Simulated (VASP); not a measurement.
# Zr in VASP: single point with PBEsol+D4

Aim: the single point of Zr with PBEsol+D4.

Program: VASP 6.6.1. These are calculated values, not measurements. Logs are shortened: lines on timing, memory, paths and dates and some standing lists are left out, and cuts for length are marked.

## Step 1: The cell of the first run

The cell holds a slab with vacuum, 3 atoms: a = 3.185 Å, b = 3.185 Å, c = 25.191 Å, α = 90.00°, β = 90.00°, γ = 120.00°.

## Step 2: Single point, PBEsol+D4

The input, INCAR:

```
SYSTEM = Zr
PREC = Accurate
ENCUT = 400
EDIFF = 1E-6
ISMEAR = 1
SIGMA = 0.1
LREAL = .FALSE.
LASPH = .TRUE.
NELM = 120
ALGO = Normal
ISIF = 2
LWAVE = .FALSE.
LCHARG = .FALSE.
LDIPOL = .TRUE.
IDIPOL = 3
DIPOL = 0.5 0.5 0.375
GGA = PS
IVDW = 13
NBANDS = 25
GGA_COMPAT = .FALSE.
NELMDL = -8
```

The input, KPOINTS:

```
Automatic mesh
0
G
  12 12 1
  0 0 0
```

The input, POSCAR:

```
Zr
1.0
    3.1854261521      0.0000000000      0.0000000000
   -1.5927130761      2.7586599696      0.0000000000
    0.0000000000      0.0000000000     25.1912758847
Zr
3
Direct
    0.3333333333      0.6666666667      0.2778739764
    0.6666666667      0.3333333333      0.3731689356
    0.3333333333      0.6666666667      0.4750094362
```

Potentials or basis: VASP PAW PBE potentials, release 64 (Zr_sv).

The run is started by

```sh
> cat potpaw_PBE.64/Zr_sv/POTCAR > POTCAR
> mpirun -np 1 vasp_std > vasp.out
```

OUTCAR:

```text
SYSTEM = Zr
   PREC = Accurate
   ENCUT = 400
   EDIFF = 1E-6
   ISMEAR = 1
   LREAL = .FALSE.
   LASPH = .TRUE.
   NELM = 120
   ISIF = 2
   GGA = PS
   IVDW = 13
   NELMDL = -8

 ion  position               nearest neighbor table
   1  0.333  0.667  0.278-   2 3.02   2 3.02   2 3.02
   2  0.667  0.333  0.373-   1 3.02   1 3.02   1 3.02   3 3.16   3 3.16   3 3.16
   3  0.333  0.667  0.475-   2 3.16   2 3.16   2 3.16

  LATTYP: Found a hexagonal cell.
 ALAT       =     3.1854261521
 C/A-ratio  =     7.9082906593

  Lattice vectors:

 A1 = (   3.1854261521,   0.0000000000,   0.0000000000)
 A2 = (  -1.5927130761,   2.7586599696,   0.0000000000)
 A3 = (   0.0000000000,   0.0000000000,  25.1912758847)

Analysis of symmetry for initial positions (statically):
=====================================================================
 Subroutine PRICEL returns:
 Original cell was already a primitive cell.

 Routine SETGRP: Setting up the symmetry group for a
 hexagonal supercell.

 Subroutine GETGRP returns: Found  6 space group operations
 (whereof  6 operations were pure point group operations)
 out of a pool of 24 trial point group operations.

The static configuration has the point symmetry C_3v.

Analysis of symmetry for dynamics (positions and initial velocities):
=====================================================================
 Subroutine PRICEL returns:
 Original cell was already a primitive cell.

 Routine SETGRP: Setting up the symmetry group for a
 hexagonal supercell.

 Subroutine GETGRP returns: Found  6 space group operations
 (whereof  6 operations were pure point group operations)
 out of a pool of 24 trial point group operations.

The dynamic configuration has the point symmetry C_3v.

 Subroutine INISYM returns: Found  6 space group operations
 (whereof  6 operations are pure point group operations),
 and found     1 'primitive' translations

----------------------------------------------------------------------------------------

                                     Primitive cell

  volume of cell :     221.3685

  direct lattice vectors                    reciprocal lattice vectors
     3.185426152  0.000000000  0.000000000     0.313929739  0.181247419  0.000000000
    -1.592713076  2.758659970  0.000000000     0.000000000  0.362494838  0.000000000
[... 84 lines left out ...]
   NSW    =      0    number of steps for IOM
   IBRION =     -1    ionic relax: 0-MD 1-quasi-New 2-CG
   NFREE  =      0    steps in history (QN), initial steepest desc. (CG)
   ISIF   =      2    stress and relaxation
   ISYM   =      2    0-nonsym 1-usesym 2-fastsym
   POTIM  = 0.5000    time-step for ionic-motion
   TEBEG  =    0.0;   TEEND  =   0.0 temperature during run
   PSTRESS=    0.0 pullay stress
   NELECT =      36.0000    total number of electrons
   NUPDOWN=      -1.0000    fix difference up-down
   EMIN   =  10.00;   EMAX   =-10.00  energy-range for DOS
   EFERMI =   0.00;   METHOD = LEGACY
   ISMEAR =     1;   SIGMA  =   0.10  broadening in eV -4-tet -1-fermi 0-gaus
   EFERMI_NEDOS =   21; number of points for ismear=-14 and -15
   IALGO  =     38    algorithm
   IMIX   =      4    mixing-type and parameters
     AMIX     =   0.40;   BMIX     =  1.00
     AMIX_MAG =   1.60;   BMIX_MAG =  1.00
  volume/ion in A,a.u.               =      73.79       497.96
  Fermi-wavevector in a.u.,A,eV,Ry     =   0.893587  1.688635 10.864231  0.798498
  Thomas-Fermi vector in A             =   2.015684
   LORBIT       =      0    0 simple, 1 ext, 2 COOP (PROOUT), +10 PAW based schemes
   GGA     = PS    functional components
   LHFCALC =     F    Hartree Fock is set to
   AEXX    =    0.0000 exact exchange contribution
   IVDW    =    13    specifies the selected vdW correction
   LEPSILON=     F    determine dielectric tensor
   LRPA    =     F    only Hartree local field effects (RPA)
 non-spin polarized calculation
 Methfessel and Paxton  Order N= 1 SIGMA  =   0.10
  energy-cutoff  :      400.00
  volume of cell :      221.37
 maximum number of plane-waves:      4051
 NGX is ok and might be reduce to    24

 dipolmoment           0.000000      0.000000      0.009015 electrons x Angstroem

 number of electron      36.0000000 magnetization

 dipolmoment           0.000000      0.000000     -0.007946 electrons x Angstroem

 Free energy of the ion-electron system (eV)
  ---------------------------------------------------
  ext. energy  EPLUGINS =         0.00000000
  ---------------------------------------------------
  free energy    TOTEN  =       -25.30281499 eV

  energy without entropy =      -25.30234724  energy(sigma->0) =      -25.30265907

 E-fermi :  -0.1002     XC(G=0):  -4.2532

 val. band max:       -0.1015368734   @ k =   0.4167   0.0833   0.0000
 cond. band min:      -0.0891064021   @ k =   0.0833  -0.0000   0.0000
 fundamental gap:      0.0124304714
 Fermi energy:        -0.1002375780

 k-point     1 :       0.0000    0.0000    0.0000
  band No.  band energies     occupation
      1     -48.8126      2.00000
      2     -48.7675      2.00000
      3     -48.3087      2.00000
      4     -27.1993      2.00000
      5     -26.9324      2.00000
      6     -26.4221      2.00000
[... 521 lines left out ...]
     24       3.4411      0.00000
     25       3.6699      0.00000

------------------------ aborting loop because EDIFF is reached ----------------------------------------

 vacuum level on the upper side and lower side of the slab       (xc-potential included)        -0.087         0.072

  DFT-D4 for vdW energy calculation

  Edisp (eV):   -0.23591

  FORCE on cell =-STRESS in cart. coord.  units (eV):
  Direction    XX          YY          ZZ          XY          YZ          ZX
  --------------------------------------------------------------------------------------
  -------------------------------------------------------------------------------------
  Total      -2.27242    -2.27242    -0.50831     0.00000     0.00000     0.00000
  in kB     -16.44686   -16.44686    -3.67895     0.00000     0.00000     0.00000
  external pressure =      -12.19 kB  Pullay stress =        0.00 kB

 VOLUME and BASIS-vectors are now :
 -----------------------------------------------------------------------------
  energy-cutoff  :      400.00
  volume of cell :      221.37
      direct lattice vectors                 reciprocal lattice vectors
     3.185426152  0.000000000  0.000000000     0.313929739  0.181247419  0.000000000
    -1.592713076  2.758659970  0.000000000     0.000000000  0.362494838  0.000000000
     0.000000000  0.000000000 25.191275885     0.000000000  0.000000000  0.039696282

 POSITION                                       TOTAL-FORCE (eV/Angst)
 -----------------------------------------------------------------------------------
     -0.00000      1.83911      7.00000         0.000000     -0.000000     -0.167912
      1.59271      0.91955      9.40060        -0.000000      0.000000      0.475304
     -0.00000      1.83911     11.96609        -0.000000      0.000000     -0.307393
 -----------------------------------------------------------------------------------
    total drift:                                0.000000     -0.000000     -0.000061

  FREE ENERGIE OF THE ION-ELECTRON SYSTEM (eV)
  ---------------------------------------------------
  free  energy   TOTEN  =       -25.5387238384 eV

  energy  without entropy=      -25.5382560874  energy(sigma->0) =      -25.53856792

 vacuum level on the upper side and lower side of the slab         3.994         4.169
```

Run time: 4 min. Hardware: 1 thread of Intel Xeon 8481C, shared host; peak memory 0.31 GiB.

Results:

```
Free energy                : -25.5387 eV
Largest force              : 0.475 eV/Å
Band gap on the k mesh     : zero (bands 18 and 19 overlap by 1.18 eV)
Dispersion energy per atom : -0.079 eV
```

Forces on the atoms (eV/Å):
```
Zr   0.000  0.000 -0.168
Zr   0.000  0.000  0.475
Zr   0.000  0.000 -0.307
```

Levels at points of the mesh, in eV from the Fermi level:
| k point | band 16 | band 17 | band 18 | band 19 | band 20 | band 21 |
| --- | --- | --- | --- | --- | --- | --- |
| (0.00, 0.00, 0.00) | -0.05 | 0.07 | 0.91 | 0.91 | 0.91 | 1.00 |
| (0.50, 0.00, 0.00) | -1.42 | -0.92 | 0.04 | 1.11 | 1.21 | 1.60 |

Caveat: the PAW data sets were made with another functional, which shifts forces and pressure a little.
